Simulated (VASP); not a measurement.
# WS2 (R3m) in VASP: notebook

Runs on WS2. Level: PBE+D3(BJ). Tasks: single point, relaxation of cell and atoms.

Program: VASP 6.6.1. These are calculated values, not measurements. Logs are shortened: lines on timing, memory, paths and dates and some standing lists are left out, and cuts for length are marked.

### Step 1. The cell of the first run

The structure is trigonal, space group R3m (No. 160). Conventional cell: a = 3.157 Å, b = 3.157 Å, c = 18.119 Å, α = 90.00°, β = 90.00°, γ = 120.00°. W (site symmetry 3m) has 6 S at 2.41 Å and 6 W at 3.16 Å within 3.2 Å. Within 3.2 Å of S (site symmetry 3m) lie 3 W at 2.41 Å and 7 S at 3.15 to 3.16 Å. S (site symmetry 3m) has 3 W at 2.41 Å and 7 S at 3.15 to 3.16 Å within 3.2 Å.

### Step 2. Single point, PBE+D3(BJ)

File INCAR:

```
PREC = Accurate
ENCUT = 520
EDIFF = 1E-6
ISMEAR = 0
SIGMA = 0.02
LREAL = F
LASPH = T
NELM = 80
ALGO = Normal
ISIF = 2
LWAVE = F
LCHARG = T
GGA = PE
IVDW = 12
LELF = T
LVHAR = T
NBANDS = 20
```

File KPOINTS:

```
Automatic mesh
0
Gamma
  12 12 12
```

File POSCAR:

```
WS2
1.0
    1.5785988887      0.9114044933      6.0395766308
   -1.5785988887      0.9114044933      6.0395766308
    0.0000000000     -1.8228089866      6.0395766308
W S
1 2
Direct
   -0.0006559574     -0.0006559574     -0.0006559574
    0.7527816323      0.7527816323      0.7527816323
    0.5791743250      0.5791743250      0.5791743250
```

Potentials or basis: VASP PAW PBE potentials, release 64 (W_sv, S).

On the command line:

```bash
$ cat potpaw_PBE.64/W_sv/POTCAR potpaw_PBE.64/S/POTCAR > POTCAR
$ mpirun -np 1 vasp_std > vasp.out
```

OUTCAR:

```text
PREC = Accurate
   ENCUT = 520
   EDIFF = 1E-6
   ISMEAR = 0
   LREAL = F
   LASPH = T
   NELM = 80
   ISIF = 2
   GGA = PE
   IVDW = 12
 IVDW          = 12

 ion  position               nearest neighbor table
   1  0.999  0.999  0.999-   2 2.41   2 2.41   2 2.41   3 2.41   3 2.41   3 2.41
   2  0.753  0.753  0.753-   1 2.41   1 2.41   1 2.41
   3  0.579  0.579  0.579-   1 2.41   1 2.41   1 2.41

  LATTYP: Found a trigonal (rhomboedric) cell.
 ALAT       =     6.3086542528
 COS(alpha) =     0.8747723796

  Lattice vectors:

 A1 = (   1.5785988887,   0.9114044933,   6.0395766308)
 A2 = (  -1.5785988887,   0.9114044933,   6.0395766308)
 A3 = (   0.0000000000,  -1.8228089866,   6.0395766308)

Analysis of symmetry for initial positions (statically):
=====================================================================
 Subroutine PRICEL returns:
 Original cell was already a primitive cell.

 Routine SETGRP: Setting up the symmetry group for a
 trigonal (rhombohedral) supercell.

 Subroutine GETGRP returns: Found  6 space group operations
 (whereof  6 operations were pure point group operations)
 out of a pool of 12 trial point group operations.

The static configuration has the point symmetry C_3v.

Analysis of symmetry for dynamics (positions and initial velocities):
=====================================================================
 Subroutine PRICEL returns:
 Original cell was already a primitive cell.

 Routine SETGRP: Setting up the symmetry group for a
 trigonal (rhombohedral) supercell.

 Subroutine GETGRP returns: Found  6 space group operations
 (whereof  6 operations were pure point group operations)
 out of a pool of 12 trial point group operations.

The dynamic configuration has the point symmetry C_3v.

 Subroutine INISYM returns: Found  6 space group operations
 (whereof  6 operations are pure point group operations),
 and found     1 'primitive' translations

----------------------------------------------------------------------------------------

                                     Primitive cell

  volume of cell :      52.1364

  direct lattice vectors                    reciprocal lattice vectors
     1.578598889  0.911404493  6.039576631     0.316736572  0.182867945  0.055191507
    -1.578598889  0.911404493  6.039576631    -0.316736572  0.182867945  0.055191507
     0.000000000 -1.822808987  6.039576631     0.000000000 -0.365735890  0.055191507
[... 83 lines left out ...]
   LASPH  =      T    aspherical Exc in radial PAW
   ENCUT  =  520.0 eV  38.22 Ry    6.18 a.u.  11.73 11.73 11.73*2*pi/ulx,y,z
   NELM   =     80;   NELMIN=  2; NELMDL= -5     # of ELM steps
   EDIFF  = 0.1E-05   stopping-criterion for ELM
   LREAL  =      F    real-space projection
   EDIFFG = 0.1E-04   stopping-criterion for IOM
   NSW    =      0    number of steps for IOM
   IBRION =     -1    ionic relax: 0-MD 1-quasi-New 2-CG
   NFREE  =      0    steps in history (QN), initial steepest desc. (CG)
   ISIF   =      2    stress and relaxation
   ISYM   =      2    0-nonsym 1-usesym 2-fastsym
   POTIM  = 0.5000    time-step for ionic-motion
   TEBEG  =    0.0;   TEEND  =   0.0 temperature during run
   PSTRESS=    0.0 pullay stress
   NELECT =      26.0000    total number of electrons
   NUPDOWN=      -1.0000    fix difference up-down
   EMIN   =  10.00;   EMAX   =-10.00  energy-range for DOS
   EFERMI =   0.00;   METHOD = LEGACY
   ISMEAR =     0;   SIGMA  =   0.02  broadening in eV -4-tet -1-fermi 0-gaus
   EFERMI_NEDOS =   21; number of points for ismear=-14 and -15
   IALGO  =     38    algorithm
   IMIX   =      4    mixing-type and parameters
     AMIX     =   0.40;   BMIX     =  1.00
     AMIX_MAG =   1.60;   BMIX_MAG =  1.00
  volume/ion in A,a.u.               =      17.38       117.28
  Fermi-wavevector in a.u.,A,eV,Ry     =   1.298232  2.453303 22.931352  1.685407
  Thomas-Fermi vector in A             =   2.429574
   LORBIT       =      0    0 simple, 1 ext, 2 COOP (PROOUT), +10 PAW based schemes
   GGA     = PE    functional components
   LHFCALC =     F    Hartree Fock is set to
   AEXX    =    0.0000 exact exchange contribution
   IVDW    =    12    specifies the selected vdW correction
   LEPSILON=     F    determine dielectric tensor
   LRPA    =     F    only Hartree local field effects (RPA)
 non-spin polarized calculation
 Gauss-broadening in eV      SIGMA  =   0.02
  energy-cutoff  :      520.00
  volume of cell :       52.14
 maximum number of plane-waves:      1421
   NGX = 23   NGY = 23   NGZ = 23

 number of electron      25.9999999 magnetization

 Free energy of the ion-electron system (eV)
  ---------------------------------------------------
  ext. energy  EPLUGINS =         0.00000000
  ---------------------------------------------------
  free energy    TOTEN  =       -23.58827778 eV

  energy without entropy =      -23.58827778  energy(sigma->0) =      -23.58827778

 E-fermi :   7.9730     XC(G=0): -11.1011

 val. band max:        7.8270118530   @ k =   0.5000   0.5000   0.5000
 cond. band min:       8.7595542502   @ k =  -0.1667   0.1667   0.0000
 fundamental gap:      0.9325423972
 Fermi energy:         7.9729537282

 k-point     1 :       0.0000    0.0000    0.0000
  band No.  band energies     occupation
      1     -66.8771      2.00000
      2     -31.1354      2.00000
      3     -30.9574      2.00000
      4     -30.9574      2.00000
      5      -7.9192      2.00000
      6      -5.8620      2.00000
[... 541 lines left out ...]
     19      15.9455      0.00000
     20      16.0765      0.00000

 [... further k-points ...]

------------------------ aborting loop because EDIFF is reached ----------------------------------------

 Edisp (eV)   -1.31030

 E8    (eV) :    -0.5508

  FORCE on cell =-STRESS in cart. coord.  units (eV):
  Direction    XX          YY          ZZ          XY          YZ          ZX
  --------------------------------------------------------------------------------------
  -------------------------------------------------------------------------------------
  Total      -0.00728    -0.00728    -0.01325     0.00000     0.00000    -0.00000
  in kB      -0.22368    -0.22368    -0.40718     0.00000     0.00000    -0.00000
  external pressure =       -0.28 kB  Pullay stress =        0.00 kB

 VOLUME and BASIS-vectors are now :
 -----------------------------------------------------------------------------
  energy-cutoff  :      520.00
  volume of cell :       52.14
      direct lattice vectors                 reciprocal lattice vectors
     1.578598889  0.911404493  6.039576631     0.316736572  0.182867945  0.055191507
    -1.578598889  0.911404493  6.039576631    -0.316736572  0.182867945  0.055191507
     0.000000000 -1.822808987  6.039576631     0.000000000 -0.365735890  0.055191507

 POSITION                                       TOTAL-FORCE (eV/Angst)
 -----------------------------------------------------------------------------------
      0.00000      0.00000     18.10684         0.000000     -0.000000      0.001080
      0.00000      0.00000     13.63945         0.000000      0.000000     -0.000821
      0.00000      0.00000     10.49390         0.000000      0.000000     -0.000259
 -----------------------------------------------------------------------------------
    total drift:                                0.000000      0.000000     -0.000181

  FREE ENERGIE OF THE ION-ELECTRON SYSTEM (eV)
  ---------------------------------------------------
  free  energy   TOTEN  =       -24.8985782500 eV

  energy  without entropy=      -24.8985782500  energy(sigma->0) =      -24.89857825
```

OSZICAR:

```text
N       E                     dE             d eps       ncg     rms          rms(c)
DAV:   1     0.200559533257E+03    0.20056E+03   -0.13010E+04  7560   0.130E+03
DAV:   2    -0.142881271590E+02   -0.21485E+03   -0.20771E+03  8808   0.345E+02
DAV:   3    -0.247751075783E+02   -0.10487E+02   -0.10369E+02  9508   0.714E+01
DAV:   4    -0.249250499839E+02   -0.14994E+00   -0.14983E+00  9172   0.920E+00
DAV:   5    -0.249274911600E+02   -0.24412E-02   -0.24410E-02  9396   0.124E+00    0.270E+01
DAV:   6    -0.237723432763E+02    0.11551E+01   -0.61880E+00  8356   0.169E+01    0.112E+01
DAV:   7    -0.236389103327E+02    0.13343E+00   -0.14303E+00  7964   0.676E+00    0.569E+00
DAV:   8    -0.235893378491E+02    0.49572E-01   -0.26947E-01  8756   0.350E+00    0.136E+00
DAV:   9    -0.235886017204E+02    0.73613E-03   -0.11650E-02  9556   0.753E-01    0.579E-01
DAV:  10    -0.235883054515E+02    0.29627E-03   -0.45896E-03  8752   0.468E-01    0.658E-02
DAV:  11    -0.235882637286E+02    0.41723E-04   -0.63739E-04  8460   0.166E-01    0.620E-02
DAV:  12    -0.235882744786E+02   -0.10750E-04   -0.80652E-05  8700   0.681E-02    0.137E-02
DAV:  13    -0.235882779984E+02   -0.35198E-05   -0.13098E-05  8716   0.264E-02    0.685E-03
DAV:  14    -0.235882777770E+02    0.22141E-06   -0.87829E-07  5612   0.613E-03
   1 F= -.24898578E+02 E0= -.24898578E+02  d E =-.489533E-28
```

stdout:

```text
POSCAR found type information on POSCAR W S
 POSCAR found :  2 types and       3 ions
 scaLAPACK will be used
 LDA part: xc-table for (Slater+PW92), standard interpolation
 POSCAR, INCAR and KPOINTS ok, starting setup
 FFT: planning ... GRIDC
 FFT: planning ... GRID_SOFT
 FFT: planning ... GRID
 WAVECAR not read
 entering main loop
```

Run time: 6.3 min. Hardware: 1 thread of AMD EPYC 9R45 (Zen 5), shared host; peak memory 0.41 GiB.

Results:

* Free energy: -24.8986 eV
* Pressure: 0.0 GPa
* Band gap on the k mesh: 0.93 eV (least direct gap 1.92 eV)
* Dispersion energy per atom: -0.437 eV

Caveat: spin-orbit coupling is left out, which moves the levels of the heavy elements.

### Step 3. Relaxation of cell and atoms, PBE+D3(BJ)

This run uses another cell than the first one, of 17.42 Å³/atom.

File INCAR:

```
SYSTEM = WS2
PREC     = Accurate       ! precision mode
ENCUT    = 600            ! plane-wave cutoff, eV
EDIFF    = 1E-6           ! SCF threshold, eV
ISMEAR   = 0              ! smearing method
SIGMA    = 0.02           ! smearing width, eV
LREAL    = .False.        ! projectors in reciprocal space
LASPH    = .True.         ! aspherical terms in the spheres
NELM     = 80             ! most SCF steps
ALGO     = Normal         ! electronic algorithm
ISIF     = 3              ! what is computed and relaxed
LWAVE    = .False.        ! write WAVECAR
LCHARG   = .False.        ! write CHGCAR
GGA      = PE             ! functional
IVDW     = 12             ! dispersion correction
IBRION   = 2              ! ionic algorithm
NSW      = 100            ! ionic steps
EDIFFG   = -0.005         ! ionic threshold
```

File KPOINTS:

```
regular mesh
0
Gamma
  12 12 12
  0 0 0
```

File POSCAR:

```
WS2
1.0
    1.5786122893      0.9114122302      6.0545791489
   -1.5786122893      0.9114122302      6.0545791489
    0.0000000000     -1.8228244604      6.0545791489
W S
1 2
Direct
   -0.0006381089     -0.0006381089     -0.0006381089
    0.7526508554      0.7526508554      0.7526508554
    0.5792872535      0.5792872535      0.5792872535
```

Potentials or basis: VASP PAW PBE potentials, release 64 (W_sv, S).

On the command line:

```bash
$ cat potpaw_PBE.64/W_sv/POTCAR potpaw_PBE.64/S/POTCAR > POTCAR
$ mpirun -np 1 vasp_std > vasp.out
```

Run time: 34 min. Hardware: 1 thread of AMD EPYC 9R45 (Zen 5), shared host; peak memory 0.51 GiB.

Results (log left out):

| Property | Result |
| --- | --- |
| Free energy | -24.8994 eV |
| Relaxed volume | 17.38 Å³/atom |
| Relaxed cell | a = 6.310 Å, b = 6.310 Å, c = 6.310 Å, α = 28.98°, β = 28.98°, γ = 28.98° |
| Space group after relaxing (to 0.1 Å) | R3m (No. 160) |
| Energy gained by relaxing | 0.0 meV/atom |
| Ionic steps | 13 |
| Pressure after relaxing | 0.0 GPa |
| Largest force after relaxing | 0.003 eV/Å |
| Band gap on the k mesh | 0.93 eV (least direct gap 1.92 eV) |
| Dispersion energy per atom | -0.437 eV |

Forces in eV/Å, atoms in the order of the input:
```
W    0.000  0.000  0.003
S    0.000  0.000 -0.003
S    0.000  0.000  0.000
```

Final structure:
```yaml
crystal:
  lattice:
    - [1.57861, 0.91141, 6.04082]
    - [-1.57861, 0.91141, 6.04082]
    - [0.00000, -1.82283, 6.04082]
  atoms:
    - { symbol: W, position: [0.99934, 0.99934, 0.99934] }
    - { symbol: S, position: [0.75277, 0.75277, 0.75277] }
    - { symbol: S, position: [0.57919, 0.57919, 0.57919] }
```

Levels at points of the mesh, in eV from the valence-band top:
```
           k point  band 11  band 12  band 13  band 14  band 15  band 16
(0.00, 0.00, 0.00)    -2.33    -1.43    -1.33     2.13     2.13     2.44
(0.50, 0.00, 0.00)    -2.63    -1.84    -1.79     2.28     2.52     3.60
(0.50, 0.50, 0.00)    -3.32    -2.10    -1.62     2.22     2.69     3.14
(0.50, 0.50, 0.50)    -2.28    -2.28     0.00     2.22     2.22     2.30
```

Caveat: spin-orbit coupling is left out, which moves the levels of the heavy elements.
